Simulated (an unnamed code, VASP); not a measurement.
## One calculation of Tl, two programs

```
Tl
1.0
    -1.88328    1.88328    1.88328
     1.88328   -1.88328    1.88328
     1.88328    1.88328   -1.88328
Tl
1
Direct
  0.00000 0.00000 0.00000
```

Alike in both runs: task relaxation of cell and atoms; functional PBE; k mesh 12 × 12 × 12; occupations fermi-dirac, width 0.05 eV; no spin polarisation.

```csv
,VASP,unnamed code
version,VASP 6.6.1,unnamed code
potentials or method,"VASP PAW PBE potentials, release 64 (Tl_d)","PAW with the unnamed code's default frozen-core files, scalar-relativistic"
plane-wave cutoff (eV),600,420
valence electrons in the cell,13,13
```

|  | VASP | unnamed code | unnamed code less VASP |
| --- | --- | --- | --- |
| relaxed volume (Å³/atom) | 31.22 | 31.40 | +0.176 |
| relaxed cell length with the largest relative difference (Å) | 3.436 | 3.442 | +0.0064 |

Spin-orbit coupling is off throughout. Noted on VASP's run: the volume moved by over 15 %.

Cost of the runs:

|  | VASP | unnamed code |
| --- | --- | --- |
| wall time | not given | 5.4 s |
| run on | 1 core | 1 thread |
| processor | Intel Xeon Platinum 8488C (Sapphire Rapids) | not recorded |
| launch command | `mpirun -np 1 vasp_std > vasp.out` | `dft run input.yaml --threads 1 --pin off --max-ram 2048MiB --backend cpu --events-out ev --progress --plain --runs-dir out` |

Each time is that of a single run on a host shared with other jobs, which can slow it. The unnamed code's time covers its whole relaxation, of 5 steps. The unnamed code was a development build. These times show the scale of the cost.
